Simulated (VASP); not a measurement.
Input of a VASP 6.6.1 run:

Contents of INCAR:

```
PREC = Accurate ; ENCUT = 500
EDIFF = 1E-6 ; ISMEAR = 0
SIGMA = 0.02 ; LREAL = F
LASPH = T ; NELM = 120
ALGO = Normal ; ISIF = 2
LWAVE = F ; LCHARG = T
GGA = PE ; IVDW = 12
LELF = T ; LVHAR = T
NBANDS = 15 ; GGA_COMPAT = F
```

KPOINTS

```
regular mesh
0
Gamma
  6 6 6
```

Contents of POSCAR:

```
CsCl
1.0
    0.0000000000      3.4836044835      3.4836044835
    3.4836044835      0.0000000000      3.4836044835
    3.4836044835      3.4836044835      0.0000000000
Cs Cl
1 1
Direct
    0.0000000000      0.0000000000      0.0000000000
    0.5000000000      0.5000000000      0.5000000000
```

Potentials or basis: VASP PAW PBE potentials, release 64 (Cs_sv, Cl).

Run with:

```sh
$ cat potpaw_PBE.64/Cs_sv/POTCAR potpaw_PBE.64/Cl/POTCAR > POTCAR
$ mpirun -np 1 vasp_std > vasp.out
```

Problem. What does it give for the pressure?

Solution. 0.0 GPa.

Problem. Estimate the dispersion energy per atom.

Solution. -0.167 eV.

Cost: the PBE+D3(BJ) single point behind this (2 atoms in its input) needed 20 s (wall time) on one MPI rank of AMD EPYC 7R43 (Zen 3). The host was shared with other jobs, which can slow a run.
